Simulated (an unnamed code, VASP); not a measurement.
One calculation of FePt, two programs

INCAR

```
SYSTEM = FePt
PREC = Accurate
ENCUT = 600
EDIFF = 1E-6
ISMEAR = 0
SIGMA = 0.1
LREAL = .FALSE.
LASPH = .TRUE.
NELM = 80
ALGO = Fast
ISIF = 3
LWAVE = .FALSE.
LCHARG = .FALSE.
GGA = PE
IBRION = 2
NSW = 100
EDIFFG = -0.01
```

File KPOINTS:

```
regular mesh
0
G
  18 18 18
  0 0 0
```

POSCAR

```
FePt
1.0
    0.0000000000      2.6621261190      2.6621261190
    2.6621261190      0.0000000000      2.6621261190
    2.6621261190      2.6621261190      0.0000000000
Fe Pt
1 1
Direct
    0.0000000000      0.0000000000      0.0000000000
    0.2500000000      0.2500000000      0.2500000000
```

Input for the unnamed code:

```yaml
crystal:
  lattice:
    - [0.0, 2.662126119, 2.662126119]
    - [2.662126119, 0.0, 2.662126119]
    - [2.662126119, 2.662126119, 0.0]
  atoms:
    - { symbol: Fe, position: [0.0, 0.0, 0.0] }
    - { symbol: Pt, position: [0.25, 0.25, 0.25] }
basis:
  ecutwfc: 420
kpoints:
  mp_grid: { grid: [18, 18, 18] }
hamiltonian:
  xc: pbe
scf:
  occupations: { method: gaussian, width: 0.1 }
output:
  forces: true
  stress: true
  eigenvalues: true
relax:
  adjacent_minimum: "off"
  f_tol: 0.01
  max_steps: 80
  cell: { stress_tol: 0.05 }
```

Alike in both runs: task relaxation of cell and atoms; functional PBE; k mesh 18 × 18 × 18; occupations gaussian, width 0.1 eV; no spin polarisation.

```csv
,VASP,unnamed code
version,VASP 6.6.1,unnamed code
potentials or method,"VASP PAW PBE potentials, release 64 (Fe, Pt)","scalar-relativistic, plane waves, PAW"
plane-wave cutoff (eV),600,420
valence electrons in the cell,18,34
```

|  | VASP | unnamed code | unnamed code less VASP |
| --- | --- | --- | --- |
| gap on the k mesh at the Fermi level, each at its own relaxed structure (eV) | none | none | - |
| relaxed volume (Å³/atom) | 18.77 | 18.86 | +0.086 |
| relaxed length of the cell vector where the two differ most in proportion (Å) | 3.758 | 3.764 | +0.0057 |

A gap of «none» marks a metal or a gap that the smearing closes. VASP's potentials hold 18 valence electrons a cell and the unnamed code's 34, so a difference there can come from the potentials and not from the codes.

Spin-orbit coupling is off throughout.

Cost of the runs:

- unnamed code: 34 s of wall time on 1 thread of an Intel Xeon 6975P-C (Granite Rapids), started by `dft run input.yaml --threads 1 --pin off --max-ram 2560MiB --backend cpu --events-out ev --progress --plain --runs-dir out`.

Each run was timed once on a shared host, so it is rough. The unnamed code's time covers its whole relaxation, of 3 steps. The unnamed code was a development build. These times show the scale of the cost.
